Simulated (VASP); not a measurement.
# BaZrO3 (Pm-3m) in VASP: single point with LDA

Aim: the single point of BaZrO3 with LDA.

Program: VASP 6.6.1. These are calculated values, not measurements. Logs are shortened: lines on timing, memory, paths and dates and some standing lists are left out, and cuts for length are marked.

## (1) The cell of the first run

It takes space group Pm-3m (No. 221, cubic). The conventional cell has a = 4.212 Å, b = 4.212 Å, c = 4.212 Å, α = 90.00°, β = 90.00°, γ = 90.00°. Within 3.9 Å of Ba (site symmetry m-3m) lie 12 O at 2.98 Å and 8 Zr at 3.65 Å. Zr (site symmetry m-3m) has 6 O at 2.11 Å within 2.8 Å. O (site symmetry 4/mmm) has 2 Zr at 2.11 Å within 2.8 Å.

## (2) Single point, LDA

File INCAR:

```
SYSTEM = BaZrO3
ALGO = Normal
EDIFF = 1E-6
ENCUT = 600
GGA_COMPAT = .FALSE.
ISIF = 2
ISMEAR = 0
LASPH = .TRUE.
LCHARG = .FALSE.
LREAL = .FALSE.
LWAVE = .FALSE.
NBANDS = 28
NELM = 120
PREC = Accurate
SIGMA = 0.1
```

File KPOINTS:

```
k-points
0
G
  4 4 4
  0 0 0
```

File POSCAR:

```
BaZrO3
1.0
    4.2123871500      0.0000000000      0.0000000000
    0.0000000000      4.2123871500      0.0000000000
    0.0000000000      0.0000000000      4.2123871500
Ba Zr O
1 1 3
Direct
    0.0000000000      0.0000000000      0.0000000000
    0.5000000000      0.5000000000      0.5000000000
    0.5000000000      0.0000000000      0.5000000000
    0.5000000000      0.5000000000      0.0000000000
    0.0000000000      0.5000000000      0.5000000000
```

Potentials or basis: VASP PAW LDA potentials, release 64 (Ba_sv, Zr_sv, O).

On the command line:

```console
cat potpaw_LDA.64/Ba_sv/POTCAR potpaw_LDA.64/Zr_sv/POTCAR potpaw_LDA.64/O/POTCAR > POTCAR
mpirun -np 1 vasp_std > vasp.out
```

OUTCAR:

```text
SYSTEM = BaZrO3
   EDIFF = 1E-6
   ENCUT = 600
   ISIF = 2
   ISMEAR = 0
   LASPH = .TRUE.
   LREAL = .FALSE.
   NELM = 120
   PREC = Accurate

 ion  position               nearest neighbor table
   1  0.000  0.000  0.000-   3 2.98   4 2.98   5 2.98   3 2.98   5 2.98   4 2.98   5 2.98   5 2.98
                             3 2.98   4 2.98   3 2.98   4 2.98   2 3.65   2 3.65   2 3.65   2 3.65
   2  0.500  0.500  0.500-   3 2.11   4 2.11   5 2.11   4 2.11   3 2.11   5 2.11   1 3.65   1 3.65
                             1 3.65   1 3.65   1 3.65   1 3.65   1 3.65   1 3.65
   3  0.500  0.000  0.500-   2 2.11   2 2.11   1 2.98   1 2.98   1 2.98   1 2.98
   4  0.500  0.500  0.000-   2 2.11   2 2.11   1 2.98   1 2.98   1 2.98   1 2.98
   5  0.000  0.500  0.500-   2 2.11   2 2.11   1 2.98   1 2.98   1 2.98   1 2.98

  LATTYP: Found a simple cubic cell.
 ALAT       =     4.2123871500

  Lattice vectors:

 A1 = (   4.2123871500,   0.0000000000,   0.0000000000)
 A2 = (   0.0000000000,   4.2123871500,   0.0000000000)
 A3 = (   0.0000000000,   0.0000000000,   4.2123871500)

Analysis of symmetry for initial positions (statically):
=====================================================================
 Subroutine PRICEL returns:
 Original cell was already a primitive cell.

 Routine SETGRP: Setting up the symmetry group for a
 simple cubic supercell.

 Subroutine GETGRP returns: Found 48 space group operations
 (whereof 48 operations were pure point group operations)
 out of a pool of 48 trial point group operations.

The static configuration has the point symmetry O_h .

Analysis of symmetry for dynamics (positions and initial velocities):
=====================================================================
 Subroutine PRICEL returns:
 Original cell was already a primitive cell.

 Routine SETGRP: Setting up the symmetry group for a
 simple cubic supercell.

 Subroutine GETGRP returns: Found 48 space group operations
 (whereof 48 operations were pure point group operations)
 out of a pool of 48 trial point group operations.

The dynamic configuration has the point symmetry O_h .

 Subroutine INISYM returns: Found 48 space group operations
 (whereof 48 operations are pure point group operations),
 and found     1 'primitive' translations

----------------------------------------------------------------------------------------

                                     Primitive cell
[... 82 lines left out ...]
   EDIFF  = 0.1E-05   stopping-criterion for ELM
   LREAL  =      F    real-space projection
   EDIFFG = 0.1E-04   stopping-criterion for IOM
   NSW    =      0    number of steps for IOM
   IBRION =     -1    ionic relax: 0-MD 1-quasi-New 2-CG
   NFREE  =      0    steps in history (QN), initial steepest desc. (CG)
   ISIF   =      2    stress and relaxation
   ISYM   =      2    0-nonsym 1-usesym 2-fastsym
   POTIM  = 0.5000    time-step for ionic-motion
   TEBEG  =    0.0;   TEEND  =   0.0 temperature during run
   PSTRESS=    0.0 pullay stress
   NELECT =      40.0000    total number of electrons
   NUPDOWN=      -1.0000    fix difference up-down
   EMIN   =  10.00;   EMAX   =-10.00  energy-range for DOS
   EFERMI =   0.00;   METHOD = LEGACY
   ISMEAR =     0;   SIGMA  =   0.10  broadening in eV -4-tet -1-fermi 0-gaus
   EFERMI_NEDOS =   21; number of points for ismear=-14 and -15
   IALGO  =     38    algorithm
   IMIX   =      4    mixing-type and parameters
     AMIX     =   0.40;   BMIX     =  1.00
     AMIX_MAG =   1.60;   BMIX_MAG =  1.00
  volume/ion in A,a.u.               =      14.95       100.88
  Fermi-wavevector in a.u.,A,eV,Ry     =   1.329127  2.511686 24.035768  1.766579
  Thomas-Fermi vector in A             =   2.458313
   LORBIT       =      0    0 simple, 1 ext, 2 COOP (PROOUT), +10 PAW based schemes
   GGA     = CA    functional components
   LHFCALC =     F    Hartree Fock is set to
   AEXX    =    0.0000 exact exchange contribution
   IVDW    =     0    specifies the selected vdW correction
   LEPSILON=     F    determine dielectric tensor
   LRPA    =     F    only Hartree local field effects (RPA)
 non-spin polarized calculation
 Gauss-broadening in eV      SIGMA  =   0.10
  energy-cutoff  :      600.00
  volume of cell :       74.75
 maximum number of plane-waves:      2517
 NGX is ok and might be reduce to    36
   NGX = 17   NGY = 17   NGZ = 17

 number of electron      40.0000018 magnetization

 Free energy of the ion-electron system (eV)
  ---------------------------------------------------
  ext. energy  EPLUGINS =         0.00000000
  ---------------------------------------------------
  free energy    TOTEN  =       -45.68578799 eV

  energy without entropy =      -45.68578799  energy(sigma->0) =      -45.68578799

 E-fermi :   3.7930     XC(G=0): -11.1642

 val. band max:        3.3622563050   @ k =   0.5000   0.5000   0.5000
 cond. band min:       6.3957120772   @ k =   0.0000   0.0000   0.0000
 fundamental gap:      3.0334557722
 Fermi energy:         3.7929679490

 k-point     1 :       0.0000    0.0000    0.0000
  band No.  band energies     occupation
      1     -43.3996      2.00000
      2     -21.8159      2.00000
      3     -21.7163      2.00000
      4     -21.7163      2.00000
      5     -21.7163      2.00000
      6     -12.6688      2.00000
[... 299 lines left out ...]
     27      12.4370      0.00000
     28      12.4370      0.00000

------------------------ aborting loop because EDIFF is reached ----------------------------------------

  FORCE on cell =-STRESS in cart. coord.  units (eV):
  Direction    XX          YY          ZZ          XY          YZ          ZX
  --------------------------------------------------------------------------------------
  -------------------------------------------------------------------------------------
  Total       -2.9168560     -2.9168560     -2.9168560      0.0000000      0.0000000      0.0000000
  in kB      -62.5231341    -62.5231341    -62.5231341      0.0000000      0.0000000      0.0000000
  external PRESSURE =     -62.5231341 kB  Pullay stress =       0.0000000 kB

 VOLUME and BASIS-vectors are now :
 -----------------------------------------------------------------------------
  energy-cutoff  :      600.00
  volume of cell :       74.75
      direct lattice vectors                 reciprocal lattice vectors
     4.212387150  0.000000000  0.000000000     0.237395084  0.000000000  0.000000000
     0.000000000  4.212387150  0.000000000     0.000000000  0.237395084  0.000000000
     0.000000000  0.000000000  4.212387150     0.000000000  0.000000000  0.237395084

 POSITION                                       TOTAL-FORCE (eV/Angst)
 -----------------------------------------------------------------------------------
      0.00000      0.00000      0.00000         0.000000      0.000000      0.000000
      2.10619      2.10619      2.10619         0.000000      0.000000      0.000000
      2.10619      0.00000      2.10619         0.000000      0.000000      0.000000
      2.10619      2.10619      0.00000         0.000000      0.000000      0.000000
      0.00000      2.10619      2.10619         0.000000      0.000000      0.000000
 -----------------------------------------------------------------------------------
    total drift:                                0.000000      0.000000      0.000000

  FREE ENERGIE OF THE ION-ELECTRON SYSTEM (eV)
  ---------------------------------------------------
  free  energy   TOTEN  =       -45.6857879854 eV

  energy  without entropy=      -45.6857879853  energy(sigma->0) =      -45.68578799
```

Wall time 23 s (1 thread of Intel Xeon 8481C, shared host); peak memory 0.19 GiB.

What came out:

```yaml
Free_energy: -45.6858 eV
Pressure: -6.3 GPa
Band_gap_on_the_k_mesh: 3.03 eV (least direct gap 3.27 eV)
```

Caveat: the cell stands under tension; spin-orbit coupling is left out, which moves the levels of the heavy elements.
